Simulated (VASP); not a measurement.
# Sr (P6_3/mmc) in VASP: notebook

The runs below take Sr through single point, with PBE.

Everything below comes from runs of VASP 6.6.1. Logs are shortened: lines on timing, memory, paths and dates and some standing lists are left out, and cuts for length are marked.

## (1) The cell of the first run

It takes space group P6_3/mmc (No. 194, hexagonal). Conventional cell: a = 4.473 Å, b = 4.473 Å, c = 6.682 Å, α = 90.00°, β = 90.00°, γ = 120.00°. Within 5.5 Å of Sr (site symmetry -6m2) lie 12 Sr at 4.22 to 4.47 Å.

This isn't the form of Sr at room conditions, which is fcc.

## (2) Single point, PBE (strained)

INCAR reads:

```
ALGO     = Fast           # electronic algorithm
EDIFF    = 1E-7           # SCF threshold, eV
ENCUT    = 520            # plane-wave cutoff, eV
GGA      = PE             # functional
ISIF     = 2              # what is computed and relaxed
ISMEAR   = 0              # smearing method
LASPH    = T              # aspherical terms in the spheres
LCHARG   = T              # write CHGCAR
LELF     = T              # ELF
LREAL    = F              # projectors in reciprocal space
LVHAR    = T            
LWAVE    = F              # write WAVECAR
NBANDS   = 17             # bands
NELM     = 100            # most SCF steps
PREC     = Accurate       # precision mode
SIGMA    = 0.1            # smearing width, eV
```

KPOINTS reads:

```
k-points
0
Gamma
  12 12 6
```

POSCAR reads:

```
Sr
1.0
    4.4731768291      0.0000000000      0.0000000000
   -2.2365884146      3.8738847695      0.0000000000
    0.0000000000      0.0000000000      6.6824130000
Sr
2
Direct
    0.3333333333      0.6666666667      0.2500000000
    0.6666666667      0.3333333333      0.7500000000
```

Potentials or basis: VASP PAW PBE potentials, release 64 (Sr_sv).

On the command line:

```
$ cat potpaw_PBE.64/Sr_sv/POTCAR > POTCAR
$ mpirun -np 1 vasp_std > vasp.out
```

OUTCAR:

```text
EDIFF = 1E-7
   ENCUT = 520
   GGA = PE
   ISIF = 2
   ISMEAR = 0
   LASPH = T
   LREAL = F
   NELM = 100
   PREC = Accurate

 ion  position               nearest neighbor table
   1  0.333  0.667  0.250-   2 4.22   2 4.22   2 4.22   2 4.22   2 4.22   2 4.22
   2  0.667  0.333  0.750-   1 4.22   1 4.22   1 4.22   1 4.22   1 4.22   1 4.22

  LATTYP: Found a hexagonal cell.
 ALAT       =     4.4731768291
 C/A-ratio  =     1.4938852756

  Lattice vectors:

 A1 = (   4.4731768291,   0.0000000000,   0.0000000000)
 A2 = (  -2.2365884146,   3.8738847695,   0.0000000000)
 A3 = (   0.0000000000,   0.0000000000,   6.6824130000)

Analysis of symmetry for initial positions (statically):
=====================================================================
 Subroutine PRICEL returns:
 Original cell was already a primitive cell.

 Routine SETGRP: Setting up the symmetry group for a
 hexagonal supercell.

 Subroutine GETGRP returns: Found 24 space group operations
 (whereof 12 operations were pure point group operations)
 out of a pool of 24 trial point group operations.

The static configuration has the point symmetry D_3d.
 The point group associated with its full space group is D_6h.

Analysis of symmetry for dynamics (positions and initial velocities):
=====================================================================
 Subroutine PRICEL returns:
 Original cell was already a primitive cell.

 Routine SETGRP: Setting up the symmetry group for a
 hexagonal supercell.

 Subroutine GETGRP returns: Found 24 space group operations
 (whereof 12 operations were pure point group operations)
 out of a pool of 24 trial point group operations.

The dynamic configuration has the point symmetry D_3d.
 The point group associated with its full space group is D_6h.

 Subroutine INISYM returns: Found 24 space group operations
 (whereof 12 operations are pure point group operations),
 and found     1 'primitive' translations

----------------------------------------------------------------------------------------

                                     Primitive cell

  volume of cell :     115.7967

  direct lattice vectors                    reciprocal lattice vectors
     4.473176829  0.000000000  0.000000000     0.223554766  0.129069404  0.000000000
    -2.236588415  3.873884770  0.000000000     0.000000000  0.258138809  0.000000000
[... 83 lines left out ...]
   ENCUT  =  520.0 eV  38.22 Ry    6.18 a.u.   8.32  8.32 12.42*2*pi/ulx,y,z
   NELM   =    100;   NELMIN=  2; NELMDL= -5     # of ELM steps
   EDIFF  = 0.1E-06   stopping-criterion for ELM
   LREAL  =      F    real-space projection
   EDIFFG = 0.1E-05   stopping-criterion for IOM
   NSW    =      0    number of steps for IOM
   IBRION =     -1    ionic relax: 0-MD 1-quasi-New 2-CG
   NFREE  =      0    steps in history (QN), initial steepest desc. (CG)
   ISIF   =      2    stress and relaxation
   ISYM   =      2    0-nonsym 1-usesym 2-fastsym
   POTIM  = 0.5000    time-step for ionic-motion
   TEBEG  =    0.0;   TEEND  =   0.0 temperature during run
   PSTRESS=    0.0 pullay stress
   NELECT =      20.0000    total number of electrons
   NUPDOWN=      -1.0000    fix difference up-down
   EMIN   =  10.00;   EMAX   =-10.00  energy-range for DOS
   EFERMI =   0.00;   METHOD = LEGACY
   ISMEAR =     0;   SIGMA  =   0.10  broadening in eV -4-tet -1-fermi 0-gaus
   EFERMI_NEDOS =   21; number of points for ismear=-14 and -15
   IALGO  =     68    algorithm
   IMIX   =      4    mixing-type and parameters
     AMIX     =   0.40;   BMIX     =  1.00
     AMIX_MAG =   1.60;   BMIX_MAG =  1.00
  volume/ion in A,a.u.               =      57.90       390.72
  Fermi-wavevector in a.u.,A,eV,Ry     =   0.911702  1.722867 11.309164  0.831200
  Thomas-Fermi vector in A             =   2.036012
   LORBIT       =      0    0 simple, 1 ext, 2 COOP (PROOUT), +10 PAW based schemes
   GGA     = PE    functional components
   LHFCALC =     F    Hartree Fock is set to
   AEXX    =    0.0000 exact exchange contribution
   IVDW    =     0    specifies the selected vdW correction
   LEPSILON=     F    determine dielectric tensor
   LRPA    =     F    only Hartree local field effects (RPA)
 non-spin polarized calculation
 RMM-DIIS sequential band-by-band and
 Gauss-broadening in eV      SIGMA  =   0.10
  energy-cutoff  :      520.00
  volume of cell :      115.80
 maximum number of plane-waves:      3142
 NGX is ok and might be reduce to    36

 number of electron      20.0000000 magnetization

 Free energy of the ion-electron system (eV)
  ---------------------------------------------------
  ext. energy  EPLUGINS =         0.00000000
  ---------------------------------------------------
  free energy    TOTEN  =        -3.23078676 eV

  energy without entropy =       -3.21938209  energy(sigma->0) =       -3.22508442

 E-fermi :   1.4602     XC(G=0):  -7.1946

 val. band max:        1.4288866469   @ k =   0.3333   0.2500   0.0000
 cond. band min:       1.4844144343   @ k =   0.3333   0.0833   0.0000
 fundamental gap:      0.0555277875
 Fermi energy:         1.4602425136

 k-point     1 :       0.0000    0.0000    0.0000
  band No.  band energies     occupation
      1     -35.3089      2.00000
      2     -35.2930      2.00000
      3     -17.3971      2.00000
      4     -17.2416      2.00000
      5     -17.2416      2.00000
      6     -17.2051      2.00000
[... 457 lines left out ...]
      4     -17.2975      2.00000
      5     -17.2847      2.00000
      6     -17.2626      2.00000
[... 9 lines left out ...]
     16       4.6416      0.00000
     17       5.1299      0.00000

 [... further k-points ...]

------------------------ aborting loop because EDIFF is reached ----------------------------------------

  FORCE on cell =-STRESS in cart. coord.  units (eV):
  Direction    XX          YY          ZZ          XY          YZ          ZX
  --------------------------------------------------------------------------------------
  -------------------------------------------------------------------------------------
  Total       -0.6871173     -0.6871173      0.4626776      0.0000000      0.0000000      0.0000000
  in kB       -9.5070419     -9.5070419      6.4016654      0.0000000      0.0000000      0.0000000
  external PRESSURE =      -4.2041395 kB  Pullay stress =       0.0000000 kB

 VOLUME and BASIS-vectors are now :
 -----------------------------------------------------------------------------
  energy-cutoff  :      520.00
  volume of cell :      115.80
      direct lattice vectors                 reciprocal lattice vectors
     4.473176829  0.000000000  0.000000000     0.223554766  0.129069404  0.000000000
    -2.236588415  3.873884770  0.000000000     0.000000000  0.258138809  0.000000000
     0.000000000  0.000000000  6.682413000     0.000000000  0.000000000  0.149646542

 POSITION                                       TOTAL-FORCE (eV/Angst)
 -----------------------------------------------------------------------------------
     -0.00000      2.58259      1.67060         0.000000      0.000000      0.000000
      2.23659      1.29129      5.01181        -0.000000     -0.000000      0.000000
 -----------------------------------------------------------------------------------
    total drift:                                0.000000     -0.000000      0.000000

  FREE ENERGIE OF THE ION-ELECTRON SYSTEM (eV)
  ---------------------------------------------------
  free  energy   TOTEN  =        -3.2307867558 eV

  energy  without entropy=       -3.2193820873  energy(sigma->0) =       -3.22508442
```

It took 2.5 min on 1 thread of Intel Xeon Platinum 8259CL at 2.50GHz (Skylake/Cascade Lake), shared host; peak memory 0.31 GiB.

Results:

| Property | Result |
| --- | --- |
| Free energy | -3.2308 eV |
| Pressure | -0.4 GPa |
| Band gap on the k mesh | zero (bands 10 and 11 overlap by 0.36 eV) |

Levels at points of the mesh, in eV from the Fermi level:
```tsv
k point	band 8	band 9	band 10	band 11	band 12	band 13
(0.00, 0.00, 0.00)	-18.66	-3.62	-0.91	0.31	2.08	2.08
(0.50, 0.00, 0.00)	-18.68	-1.29	-0.69	0.14	0.15	1.40
(0.00, 0.00, 0.50)	-18.68	-2.59	-2.59	1.50	1.50	1.99
(0.50, 0.00, 0.50)	-18.70	-0.84	-0.84	0.11	0.11	1.38
```

Caveat: the cell differs from its parent crystal (strained).

## (3) Single point, PBE (strained)

INCAR reads:

```
SYSTEM = Sr
  PREC = Accurate
  ENCUT = 520
  EDIFF = 1E-6
  ISMEAR = 0
  SIGMA = 0.1
  LREAL = .False.
  LASPH = .True.
  NELM = 80
  ALGO = Fast
  ISIF = 2
  LWAVE = .False.
  LCHARG = .False.
  GGA = PE
  NBANDS = 17
```

KPOINTS reads:

```
regular mesh
0
Gamma
  12 12 6
  0 0 0
```

POSCAR reads:

```
Sr
1.0
    4.4223188265      0.0000000000      0.0000000000
   -2.2111594133      3.8298404473      0.0000000000
    0.0000000000      0.0000000000      7.4452230000
Sr
2
Direct
    0.3333333333      0.6666666667      0.2500000000
    0.6666666667      0.3333333333      0.7500000000
```

Potentials or basis: VASP PAW PBE potentials, release 64 (Sr_sv).

On the command line:

```
$ cat potpaw_PBE.64/Sr_sv/POTCAR > POTCAR
$ mpirun -np 1 vasp_std > vasp.out
```

Wall time 2 min (1 thread of Intel Xeon Platinum 8259CL at 2.50GHz (Skylake/Cascade Lake), shared host); peak memory 0.33 GiB.

It converged, with:

```yaml
Free_energy: -3.2076 eV
Pressure: -1.2 GPa
Band_gap_on_the_k_mesh: zero (bands 10 and 11 overlap by 0.39 eV)
```

Stress tensor (GPa, compression positive):
```
-1.09  0.00  0.00
 0.00 -1.09  0.00
 0.00  0.00 -1.54
```

Levels at points of the mesh, in eV from the Fermi level:
| k point | band 8 | band 9 | band 10 | band 11 | band 12 | band 13 |
| --- | --- | --- | --- | --- | --- | --- |
| (0.00, 0.00, 0.00) | -18.81 | -3.44 | -1.17 | -0.17 | 2.02 | 2.18 |
| (0.50, 0.00, 0.00) | -18.83 | -1.06 | -0.54 | 0.15 | 0.30 | 1.14 |
| (0.00, 0.00, 0.50) | -18.81 | -2.64 | -2.64 | 1.11 | 1.11 | 2.20 |
| (0.50, 0.00, 0.50) | -18.84 | -0.72 | -0.72 | 0.14 | 0.14 | 1.24 |

Caveat: the cell differs from its parent crystal (strained).

The gap in the log of VASP goes by the Fermi energy; the results here count the filled bands.